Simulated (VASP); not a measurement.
Set up this calculation in VASP 6.6.1, as the native input.

```
Task                   : single point
Functional             : PBEsol
Potentials or basis    : VASP PAW PBE potentials, release 64 (Ti_sv, C)
Cutoff                 : 520 eV
k mesh                 : 18 × 18 × 12
Occupations            : gaussian, width 0.1 eV
Spin                   : no spin polarisation
Dipole correction      : no
Further INCAR settings : ALGO = Normal; EDIFF = 1e-06; NBANDS = 24
```

The structure of TiC lies in POSCAR:

```
TiC
1.0
    2.2754878626      2.2754878626      0.0000000000
   -2.2754878626      2.2754878626      0.0000000000
    0.0000000000      0.0000000000      4.1388118859
Ti C
2 2
Direct
    0.0000000000      0.0000000000      0.0000000000
    0.5000000000      0.5000000000      0.5000000000
    0.5000000000      0.5000000000      0.0000000000
    0.0000000000      0.0000000000      0.5000000000
```

This cell differs from its parent crystal: biaxial strain in the a-b plane: +6.0 %.

These files were run (other wordings do the same):

INCAR

```
ALGO = Normal
EDIFF = 1E-6
ENCUT = 520
GGA = PS
ISIF = 2
ISMEAR = 0
LASPH = True
LCHARG = True
LELF = True
LREAL = False
LVHAR = True
LWAVE = False
NBANDS = 24
NELM = 80
PREC = Accurate
SIGMA = 0.1
```

KPOINTS

```
k-points
0
Gamma
  18 18 12
```

Potentials or basis: VASP PAW PBE potentials, release 64 (Ti_sv, C).

Launch:

```bash
$ cat potpaw_PBE.64/Ti_sv/POTCAR potpaw_PBE.64/C/POTCAR > POTCAR
$ mpirun -np 1 vasp_std > vasp.out
```

Results of the run:

The pressure is -14.0 GPa and the band gap on the k mesh is zero (bands 16 and 17 overlap by 1.26 eV).

Caveat: the cell differs from its parent crystal (biaxial strain in the a-b plane: +6.0 %); the stress differs along the axes, from -26 to 9 GPa; the PAW data sets were made with another functional, which shifts forces and pressure a little.

Wall time 3.1 min on 1 thread of AMD EPYC 9R45 96-Core Processor (Zen 5), with other jobs on the host, peak memory 0.38 GiB.
